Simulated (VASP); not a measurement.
Co:

```
Co
1.0
     2.28685    0.00000    0.00000
     0.00000    2.28685    0.00000
     0.00000    0.00000    2.28685
Co
1
Cartesian
  0.0000 0.0000 0.0000
```

```yaml
Program: VASP 6.6.1
Task: relaxation of cell and atoms
Functional: RPBE
Potentials_or_basis: VASP PAW PBE potentials, release 64 (Co)
Cutoff: 600 eV
k_mesh: 14 × 14 × 14
Occupations: fermi-dirac, width 0.1 eV
Spin: no spin polarisation
```

At the start: pressure 3.6 GPa; volume 11.96 Å³/atom.

Question: How do energy, volume and symmetry change on relaxing?

Answer: Over 3 steps the energy falls by 2.7 meV/atom and the volume is 12.21 Å³/atom (+2.1 %); space group Pm-3m (No. 221, to 0.05 Å).

Step by step:
| step | energy change (eV) | largest force (eV/Å) | pressure (GPa) | volume (Å³) |
| --- | --- | --- | --- | --- |
| 1 | 0.0000 | 0.0000 | 3.55 | 11.96 |
| 2 | -0.0008 | 0.0000 | -2.74 | 12.42 |
| 3 | -0.0027 | 0.0000 | 0.02 | 12.21 |

Final structure:
```
CELL_PARAMETERS angstrom
2.30263 0.00000 0.00000
0.00000 2.30263 0.00000
0.00000 0.00000 2.30263
ATOMIC_POSITIONS crystal
Co 0.00000 0.00000 0.00000
```

Caveat: the PAW data sets were made with another functional, which shifts forces and pressure a little; the run has no spin polarisation.

The RPBE cell relaxation behind this took 18 s on one MPI rank of Intel Xeon 6975P-C. The command was `mpirun -np 1 vasp_std > vasp.out`. The host was shared with other jobs, which can slow a run.
